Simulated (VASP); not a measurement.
# Mn (P6_3/mmc) in VASP: a series of runs

Runs on Mn. Level: PBE+D3(BJ). Tasks: single point, relaxation of cell and atoms.

Program: VASP 6.6.1. These are calculated values, not measurements. Logs are shortened: lines on timing, memory, paths and dates and some standing lists are left out, and cuts for length are marked.

## (1) The cell of the first run

The structure is hexagonal, space group P6_3/mmc (No. 194). Conventional cell: a = 2.464 Å, b = 2.464 Å, c = 3.988 Å, α = 90.00°, β = 90.00°, γ = 120.00°. Within 3.2 Å of Mn (site symmetry -6m2) lie 12 Mn at 2.45 to 2.46 Å.

## (2) Single point, PBE+D3(BJ)

INCAR

```
SYSTEM = Mn
ALGO = Normal ; EDIFF = 1E-6
ENCUT = 520 ; GGA = PE
ISIF = 2 ; ISMEAR = 0
IVDW = 12 ; LASPH = .TRUE.
LCHARG = .TRUE. ; LELF = .TRUE.
LREAL = .FALSE. ; LVHAR = .TRUE.
LWAVE = .FALSE. ; NBANDS = 20
NELM = 80 ; PREC = Accurate
SIGMA = 0.1
```

KPOINTS

```
k-points
0
G
  21 21 10
  0 0 0
```

POSCAR

```
Mn
1.0
    2.4643278101      0.0000000000      0.0000000000
   -1.2321639050      2.1341704869      0.0000000000
    0.0000000000      0.0000000000      3.9875879864
Mn
2
Direct
    0.6666666667      0.3333333333      0.7500000000
    0.3333333333      0.6666666667      0.2500000000
```

Potentials or basis: VASP PAW PBE potentials, release 64 (Mn_pv).

Run with:

```console
cat potpaw_PBE.64/Mn_pv/POTCAR > POTCAR
mpirun -np 1 vasp_std > vasp.out
```

OUTCAR:

```text
SYSTEM = Mn
   EDIFF = 1E-6
   ENCUT = 520
   GGA = PE
   ISIF = 2
   ISMEAR = 0
   IVDW = 12
   LASPH = .TRUE.
   LREAL = .FALSE.
   NELM = 80
   PREC = Accurate
 IVDW          = 12

 ion  position               nearest neighbor table
   1  0.667  0.333  0.750-   2 2.45   2 2.45   2 2.45   2 2.45   2 2.45   2 2.45
   2  0.333  0.667  0.250-   1 2.45   1 2.45   1 2.45   1 2.45   1 2.45   1 2.45

  LATTYP: Found a hexagonal cell.
 ALAT       =     2.4643278101
 C/A-ratio  =     1.6181240053

  Lattice vectors:

 A1 = (   2.4643278101,   0.0000000000,   0.0000000000)
 A2 = (  -1.2321639050,   2.1341704869,   0.0000000000)
 A3 = (   0.0000000000,   0.0000000000,   3.9875879864)

Analysis of symmetry for initial positions (statically):
=====================================================================
 Subroutine PRICEL returns:
 Original cell was already a primitive cell.

 Routine SETGRP: Setting up the symmetry group for a
 hexagonal supercell.

 Subroutine GETGRP returns: Found 24 space group operations
 (whereof 12 operations were pure point group operations)
 out of a pool of 24 trial point group operations.

The static configuration has the point symmetry D_3d.
 The point group associated with its full space group is D_6h.

Analysis of symmetry for dynamics (positions and initial velocities):
=====================================================================
 Subroutine PRICEL returns:
 Original cell was already a primitive cell.

 Routine SETGRP: Setting up the symmetry group for a
 hexagonal supercell.

 Subroutine GETGRP returns: Found 24 space group operations
 (whereof 12 operations were pure point group operations)
 out of a pool of 24 trial point group operations.

The dynamic configuration has the point symmetry D_3d.
 The point group associated with its full space group is D_6h.

 Subroutine INISYM returns: Found 24 space group operations
 (whereof 12 operations are pure point group operations),
 and found     1 'primitive' translations

----------------------------------------------------------------------------------------

                                     Primitive cell

  volume of cell :      20.9719

  direct lattice vectors                    reciprocal lattice vectors
     2.464327810  0.000000000  0.000000000     0.405790170  0.234283064  0.000000000
    -1.232163905  2.134170487  0.000000000     0.000000000  0.468566127  0.000000000
     0.000000000  0.000000000  3.987587986     0.000000000  0.000000000  0.250778166

  length of vectors
     2.464327810  2.464327810  3.987587986     0.468566127  0.468566127  0.250778166

  position of ions in fractional coordinates (direct lattice)
     0.666666667  0.333333333  0.750000000
     0.333333333  0.666666667  0.250000000

  ion indices of the primitive-cell ions
   primitive index   ion index
                 1           1
                 2           2

----------------------------------------------------------------------------------------

 KPOINTS: k-points

Automatic generation of k-mesh.
 Grid dimensions read from file:
 generate k-points for:   21   21   10

 Generating k-lattice:

  Cartesian coordinates                     Fractional coordinates (reciprocal lattice)
     0.019323341  0.011156336  0.000000000     0.047619048  0.000000000  0.000000000
     0.000000000  0.022312673  0.000000000     0.000000000  0.047619048  0.000000000
     0.000000000  0.000000000  0.025077817     0.000000000  0.000000000  0.100000000

  Length of vectors
     0.022312673  0.022312673  0.025077817

  Shift w.r.t. Gamma in fractional coordinates (k-lattice)
     0.000000000  0.000000000  0.000000000

 Subroutine IBZKPT returns following result:
 ===========================================

 Found    288 irreducible k-points:

 Following reciprocal coordinates:
            Coordinates               Weight
  0.000000  0.000000  0.000000      1.000000
  0.047619  0.000000  0.000000      6.000000
  0.095238  0.000000  0.000000      6.000000
  0.142857  0.000000  0.000000      6.000000
  0.190476  0.000000  0.000000      6.000000
  0.238095  0.000000  0.000000      6.000000
[... 16 lines left out ...]
  0.142857  0.095238  0.000000     12.000000
  0.190476  0.095238  0.000000     12.000000
 [... further k-points ...]
   k-points           NKPTS =    288   k-points in BZ     NKDIM =    288   number of bands    NBANDS=     20
   number of dos      NEDOS =    301   number of ions     NIONS =      2
   total plane-waves  NPLWV =   9720
   dimension x,y,z NGX =    18 NGY =   18 NGZ =   30
   dimension x,y,z NGXF=    36 NGYF=   36 NGZF=   60
   ions per type =               2
   NGX,Y,Z   is equivalent  to a cutoff of  12.14, 12.14, 12.51 a.u.
   NGXF,Y,Z  is equivalent  to a cutoff of  24.29, 24.29, 25.01 a.u.
 SYSTEM =  Mn
   PREC   = accura    normal or accurate (medium, high low for compatibility)
   ISTART =      0    job   : 0-new  1-cont  2-samecut
   ICHARG =      2    charge: 1-file 2-atom 10-const
   ISPIN  =      1    spin polarized calculation?
   LNONCOLLINEAR =      F non collinear calculations
   LSORBIT =      F    spin-orbit coupling
   LASPH  =      T    aspherical Exc in radial PAW
   ENCUT  =  520.0 eV  38.22 Ry    6.18 a.u.   4.58  4.58  7.41*2*pi/ulx,y,z
   NELM   =     80;   NELMIN=  2; NELMDL= -5     # of ELM steps
   EDIFF  = 0.1E-05   stopping-criterion for ELM
   LREAL  =      F    real-space projection
   EDIFFG = 0.1E-04   stopping-criterion for IOM
   NSW    =      0    number of steps for IOM
   IBRION =     -1    ionic relax: 0-MD 1-quasi-New 2-CG
   NFREE  =      0    steps in history (QN), initial steepest desc. (CG)
   ISIF   =      2    stress and relaxation
   ISYM   =      2    0-nonsym 1-usesym 2-fastsym
   POTIM  = 0.5000    time-step for ionic-motion
   TEBEG  =    0.0;   TEEND  =   0.0 temperature during run
   PSTRESS=    0.0 pullay stress
   NELECT =      26.0000    total number of electrons
   NUPDOWN=      -1.0000    fix difference up-down
   EMIN   =  10.00;   EMAX   =-10.00  energy-range for DOS
   EFERMI =   0.00;   METHOD = LEGACY
   ISMEAR =     0;   SIGMA  =   0.10  broadening in eV -4-tet -1-fermi 0-gaus
   EFERMI_NEDOS =   21; number of points for ismear=-14 and -15
   IALGO  =     38    algorithm
   IMIX   =      4    mixing-type and parameters
     AMIX     =   0.40;   BMIX     =  1.00
     AMIX_MAG =   1.60;   BMIX_MAG =  1.00
  volume/ion in A,a.u.               =      10.49        70.76
  Fermi-wavevector in a.u.,A,eV,Ry     =   1.758679  3.323422 42.082180  3.092953
  Thomas-Fermi vector in A             =   2.827790
   LORBIT       =      0    0 simple, 1 ext, 2 COOP (PROOUT), +10 PAW based schemes
   GGA     = PE    functional components
   LHFCALC =     F    Hartree Fock is set to
   AEXX    =    0.0000 exact exchange contribution
   IVDW    =    12    specifies the selected vdW correction
   LEPSILON=     F    determine dielectric tensor
   LRPA    =     F    only Hartree local field effects (RPA)
 non-spin polarized calculation
 Gauss-broadening in eV      SIGMA  =   0.10
  energy-cutoff  :      520.00
  volume of cell :       20.97
 maximum number of plane-waves:       578
   NGX =  9   NGY =  9   NGZ = 15

 number of electron      26.0000028 magnetization

 Free energy of the ion-electron system (eV)
  ---------------------------------------------------
  ext. energy  EPLUGINS =         0.00000000
  ---------------------------------------------------
  free energy    TOTEN  =       -17.88692552 eV

  energy without entropy =      -17.87230601  energy(sigma->0) =      -17.87961576

 E-fermi :  10.7144     XC(G=0): -14.1679

 val. band max:       10.7133756208   @ k =   0.2857   0.1905   0.5000
 cond. band min:      10.7192715069   @ k =   0.1429   0.1429   0.1000
 fundamental gap:      0.0058958861
 Fermi energy:        10.7144192878

 k-point     1 :       0.0000    0.0000    0.0000
  band No.  band energies     occupation
      1     -37.5959      2.00000
      2     -36.8778      2.00000
      3     -36.8778      2.00000
      4     -36.7652      2.00000
      5     -36.7652      2.00000
      6     -36.7568      2.00000
[... 12 lines left out ...]
     19      20.2883      0.00000
     20      31.6356      0.00000

 k-point     2 :       0.0476    0.0000    0.0000
  band No.  band energies     occupation
      1     -37.5897      2.00000
      2     -36.8914      2.00000
      3     -36.8822      2.00000
      4     -36.7793      2.00000
      5     -36.7672      2.00000
      6     -36.7591      2.00000
[... 12 lines left out ...]
     19      20.2874      0.00000
     20      31.5144      0.00000

 k-point     3 :       0.0952    0.0000    0.0000
  band No.  band energies     occupation
      1     -37.5716      2.00000
      2     -36.9309      2.00000
      3     -36.8948      2.00000
      4     -36.8202      2.00000
      5     -36.7730      2.00000
      6     -36.7660      2.00000
[... 12 lines left out ...]
     19      20.2867      0.00000
     20      30.9569      0.00000

 k-point     4 :       0.1429    0.0000    0.0000
  band No.  band energies     occupation
      1     -37.5422      2.00000
      2     -36.9931      2.00000
      3     -36.9142      2.00000
      4     -36.8835      2.00000
      5     -36.7826      2.00000
      6     -36.7776      2.00000
[... 12 lines left out ...]
     19      20.2912      0.00000
     20      29.6568      0.00000

 k-point     5 :       0.1905    0.0000    0.0000
  band No.  band energies     occupation
      1     -37.5032      2.00000
      2     -37.0727      2.00000
      3     -36.9627      2.00000
      4     -36.9383      2.00000
      5     -36.7952      2.00000
      6     -36.7941      2.00000
[... 12 lines left out ...]
     19      20.3060      0.00000
     20      27.9031      0.00000

 k-point     6 :       0.2381    0.0000    0.0000
  band No.  band energies     occupation
      1     -37.4564      2.00000
      2     -37.1627      2.00000
      3     -37.0500      2.00000
      4     -36.9648      2.00000
      5     -36.8155      2.00000
      6     -36.8099      2.00000
[... 12 lines left out ...]
     19      20.3268      0.00000
     20      26.0613      0.00000

 k-point     7 :       0.2857    0.0000    0.0000
  band No.  band energies     occupation
      1     -37.4044      2.00000
      2     -37.2553      2.00000
      3     -37.1376      2.00000
      4     -36.9915      2.00000
      5     -36.8414      2.00000
      6     -36.8253      2.00000
[... 12 lines left out ...]
     19      20.3030      0.00000
     20      24.3456      0.00000
[... 277 lines left out ...]
 k-point    20 :       0.4286    0.0476    0.0000
  band No.  band energies     occupation
      1     -37.4802      2.00000
      2     -37.3435      2.00000
      3     -37.2343      2.00000
      4     -37.0630      2.00000
      5     -36.9461      2.00000
      6     -36.8735      2.00000
[... 12 lines left out ...]
     19      22.0881      0.00000
     20      23.0403      0.00000

 k-point    21 :       0.4762    0.0476    0.0000
  band No.  band energies     occupation
      1     -37.4939      2.00000
      2     -37.3554      2.00000
      3     -37.2199      2.00000
      4     -37.0671      2.00000
      5     -36.9566      2.00000
      6     -36.8760      2.00000
[... 12 lines left out ...]
     19      22.5661      0.00000
     20      23.2429      0.00000

 k-point    22 :       0.0952    0.0952    0.0000
  band No.  band energies     occupation
      1     -37.5252      2.00000
      2     -37.0163      2.00000
      3     -36.9625      2.00000
      4     -36.8851      2.00000
      5     -36.7965      2.00000
      6     -36.7847      2.00000
[... 12 lines left out ...]
     19      20.3021      0.00000
     20      29.3943      0.00000

 k-point    23 :       0.1429    0.0952    0.0000
  band No.  band energies     occupation
      1     -37.4870      2.00000
      2     -37.0839      2.00000
      3     -37.0280      2.00000
      4     -36.9201      2.00000
      5     -36.8149      2.00000
      6     -36.8013      2.00000
[... 12 lines left out ...]
     19      20.3340      0.00000
     20      27.9155      0.00000

 k-point    24 :       0.1905    0.0952    0.0000
  band No.  band energies     occupation
      1     -37.4412      2.00000
      2     -37.1654      2.00000
      3     -37.0980      2.00000
      4     -36.9580      2.00000
      5     -36.8342      2.00000
      6     -36.8228      2.00000
[... 12 lines left out ...]
     19      20.3874      0.00000
     20      26.1225      0.00000

 [... further k-points ...]

------------------------ aborting loop because EDIFF is reached ----------------------------------------

 Edisp (eV)   -0.77810

 E8    (eV) :    -0.3557

  FORCE on cell =-STRESS in cart. coord.  units (eV):
  Direction    XX          YY          ZZ          XY          YZ          ZX
  --------------------------------------------------------------------------------------
  -------------------------------------------------------------------------------------
  Total      -0.00762    -0.00762    -0.03048    -0.00000     0.00000    -0.00000
  in kB      -0.58197    -0.58197    -2.32881    -0.00000     0.00000    -0.00000
  external pressure =       -1.16 kB  Pullay stress =        0.00 kB

 VOLUME and BASIS-vectors are now :
 -----------------------------------------------------------------------------
  energy-cutoff  :      520.00
  volume of cell :       20.97
      direct lattice vectors                 reciprocal lattice vectors
     2.464327810  0.000000000  0.000000000     0.405790170  0.234283064  0.000000000
    -1.232163905  2.134170487  0.000000000     0.000000000  0.468566127  0.000000000
     0.000000000  0.000000000  3.987587986     0.000000000  0.000000000  0.250778166

 POSITION                                       TOTAL-FORCE (eV/Angst)
 -----------------------------------------------------------------------------------
      1.23216      0.71139      2.99069         0.000000      0.000000      0.000000
     -0.00000      1.42278      0.99690         0.000000     -0.000000      0.000000
 -----------------------------------------------------------------------------------
    total drift:                                0.000000     -0.000000      0.000000

  FREE ENERGIE OF THE ION-ELECTRON SYSTEM (eV)
  ---------------------------------------------------
  free  energy   TOTEN  =       -18.6650303509 eV

  energy  without entropy=      -18.6504108468  energy(sigma->0) =      -18.65772060
```

Run time: 73 s. Hardware: 1 thread of Intel Xeon 6975P-C, shared host; peak memory 0.21 GiB.

What came out:

- Free energy: -18.6650 eV
- Pressure: -0.1 GPa
- Band gap on the k mesh: zero (band 13 reaches 11.89 eV, above the bottom of band 14 at 9.65 eV)
- Dispersion energy per atom: -0.389 eV

Stress tensor (GPa, compression positive):
```
-0.06  0.00  0.00
 0.00 -0.06  0.00
 0.00  0.00 -0.23
```

Caveat: the run has no spin polarisation; pairwise dispersion overbinds metals, which lowers pressure and volume. Spin polarisation is off, so any magnetic state and its effect on volume and gap are missing.

## (3) Relaxation of cell and atoms, PBE+D3(BJ)

This run uses another cell than the first one, of 10.75 Å³/atom, 1.026 times its volume.

INCAR

```
  PREC = Accurate
  ENCUT = 600
  EDIFF = 1E-6
  ISMEAR = 0
  SIGMA = 0.1
  LREAL = F
  LASPH = T
  NELM = 60
  ALGO = Fast
  ISIF = 3
  LWAVE = F
  LCHARG = F
  GGA = PE
  IVDW = 12
  IBRION = 2
  NSW = 100
  EDIFFG = -0.005
```

KPOINTS

```
regular mesh
0
Gamma
  21 21 10
```

POSCAR

```
Mn
1.0
    2.4836457705      0.0000000000      0.0000000000
   -1.2418228852      2.1509003313      0.0000000000
    0.0000000000      0.0000000000      4.0261950000
Mn
2
Direct
    0.6666666700      0.3333333300      0.7500000000
    0.3333333300      0.6666666700      0.2500000000
```

Potentials or basis: VASP PAW PBE potentials, release 64 (Mn_pv).

Run with:

```console
cat potpaw_PBE.64/Mn_pv/POTCAR > POTCAR
mpirun -np 1 vasp_std > vasp.out
```

It took 6.2 min on 1 thread of Intel Xeon 6975P-C, shared host; peak memory 0.25 GiB.

The run converged. Its results:

| Property | Result |
| --- | --- |
| Free energy | -18.6650 eV |
| Relaxed volume | 10.48 Å³/atom |
| Relaxed cell | a = 2.465 Å, b = 2.465 Å, c = 3.985 Å, α = 90.00°, β = 90.00°, γ = 120.00° |
| Space group after relaxing (to 0.05 Å) | P6_3/mmc (No. 194) |
| Energy gained by relaxing | 6.4 meV/atom |
| Ionic steps | 9 |
| Pressure after relaxing | -0.1 GPa |
| Band gap on the k mesh | zero (band 13 reaches 11.89 eV, above the bottom of band 14 at 9.66 eV) |
| Dispersion energy per atom | -0.389 eV |

The path:
```csv
step,energy change (eV),largest force (eV/Å),pressure (GPa),volume (Å³)
1,0.0000,0.0000,-7.31,21.51
2,0.0296,0.0000,15.04,20.02
3,-0.0127,0.0000,0.06,20.97
4,-0.0127,0.0000,-0.13,20.98
5,-0.0127,0.0000,-0.25,20.98
6,-0.0127,0.0000,-0.25,20.98
7,-0.0127,0.0000,0.45,20.94
8,-0.0128,0.0000,0.16,20.96
9,-0.0128,0.0000,-0.05,20.97
```

Final structure:
```
Mn
1.0
     2.46459    0.00000    0.00000
    -1.23229    2.13440    0.00000
     0.00000    0.00000    3.98544
Mn
2
Direct
  0.66667 0.33333 0.75000
  0.33333 0.66667 0.25000
```

Levels at points of the mesh, in eV from the Fermi level:
```tsv
k point	band 10	band 11	band 12	band 13	band 14	band 15	band 16	band 17
(0.00, 0.00, 0.00)	-0.98	-0.98	-0.49	-0.49	0.05	0.05	0.79	1.67
(0.00, 0.00, 0.50)	-1.57	-1.06	-1.06	-1.06	-1.06	1.23	1.23	1.23
```

Caveat: the run has no spin polarisation; pairwise dispersion overbinds metals, which lowers pressure and volume.
